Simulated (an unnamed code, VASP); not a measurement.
Ni: VASP beside the unnamed code

```
Ni
1.0
    -1.42200    1.42200    1.42200
     1.42200   -1.42200    1.42200
     1.42200    1.42200   -1.42200
Ni
1
Direct
  0.00000 0.00000 0.00000
```

Alike in both runs: task single point; functional PBEsol; k mesh 22 × 22 × 22; occupations gaussian, width 0.1 eV; collinear spin.

|  | VASP | unnamed code |
| --- | --- | --- |
| version | VASP 6.6.1 | unnamed code |
| potentials or method | VASP PAW PBE potentials, release 64 (Ni) | scalar-relativistic, plane waves, PAW |
| plane-wave cutoff (eV) | 520 | 420 |
| valence electrons in the cell | 10 | 18 |

```csv
,VASP,unnamed code,unnamed code less VASP
gap on the k mesh at the Fermi level (eV),none,none,-
pressure (GPa),-16.6,-16.8,-0.16
net moment per atom (μB),0.57,0.58,+0.011
size of the moment on the site where the two differ most (μB),0.58,0.61,+0.032
```

VASP's potentials were made for PBE, not for PBEsol. Site moments also hang on the region over which each program counts them. A gap of «none» marks a metal or a gap that the smearing closes. The functional is the same, so the differences come from potentials, cutoffs and numerics. VASP's potentials hold 10 valence electrons a cell and the unnamed code's 18, so a difference there can come from the potentials and not from the codes.

How long it took:

|  | VASP | unnamed code |
| --- | --- | --- |
| wall time | not given | 23 s |
| run on | 1 core | 1 thread |
| processor | Intel Xeon 6975P-C (Granite Rapids) | Intel Xeon at 2.5 GHz (Skylake/Cascade Lake) |
| launch command | `mpirun -np 1 vasp_std > vasp.out` | `dft run input.yaml --threads 1 --pin off --max-ram 2560MiB --backend cpu --events-out ev --progress --plain --runs-dir out` |

Each time is that of a single run on a host shared with other jobs, which can slow it. A time includes anything else that the run computed. The unnamed code was a development build.
